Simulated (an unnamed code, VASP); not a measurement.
**One calculation of Al2Ga3P5, two programs**

```
CELL_PARAMETERS angstrom
-1.94853 1.94853 13.74154
1.94853 -1.94853 13.74154
1.94853 1.94853 -13.74154
ATOMIC_POSITIONS crystal
Al 0.80001 0.80001 0.00000
Al 0.19999 0.19999 0.00000
Ga 0.59997 0.59997 0.00000
Ga 0.00000 0.00000 0.00000
Ga 0.40003 0.40003 0.00000
P 0.95002 0.45002 0.50000
P 0.34979 0.84979 0.50000
P 0.75000 0.25000 0.50000
P 0.15021 0.65021 0.50000
P 0.54998 0.04998 0.50000
```

Alike in both runs: task relaxation of cell and atoms; functional PBE; k mesh 10 × 10 × 10; occupations gaussian, width 0.02 eV; no spin polarisation.

|  | VASP | unnamed code |
| --- | --- | --- |
| version | VASP 6.6.1 | unnamed code |
| potentials or method | VASP PAW PBE potentials, release 64 (Al, Ga_d, P) | scalar-relativistic, plane waves, PAW |
| plane-wave cutoff (eV) | 500 | 420 |
| valence electrons in the cell | 70 | 70 |

The unnamed code gave:

| Property | Result |
| --- | --- |
| gap on the k mesh at the Fermi level, each at its own relaxed structure (eV) | 1.58 |
| relaxed volume (Å³/atom) | 20.88 |
| relaxed length of the cell vector where the two differ most in proportion (Å) | 14.040 |

What did VASP give for the same quantities?

gap on the k mesh at the Fermi level, each at its own relaxed structure (eV): 1.57; relaxed volume (Å³/atom): 20.87; relaxed length of the cell vector where the two differ most in proportion (Å): 14.015.

Noted on VASP's run: the relaxation stopped at its first step, so nothing moved.

Run times:

|  | VASP | unnamed code |
| --- | --- | --- |
| wall time | not given | 161 s |
| run on | 4 cores (one MPI rank each) | 4 threads |
| processor | Intel Xeon 6975P-C (Granite Rapids) | Intel Xeon at 2.5 GHz (Skylake/Cascade Lake) |
| launch command | `mpirun -np 4 vasp_std > vasp.out` | `dft run input.yaml --threads 4 --pin off --max-ram 8192MiB --backend cpu --events-out ev --progress --plain --runs-dir out` |

Each time is that of a single run on a host shared with other jobs, which can slow it. The unnamed code's time covers its whole relaxation, of 3 steps. The unnamed code was a development build. These times show the scale of the cost.
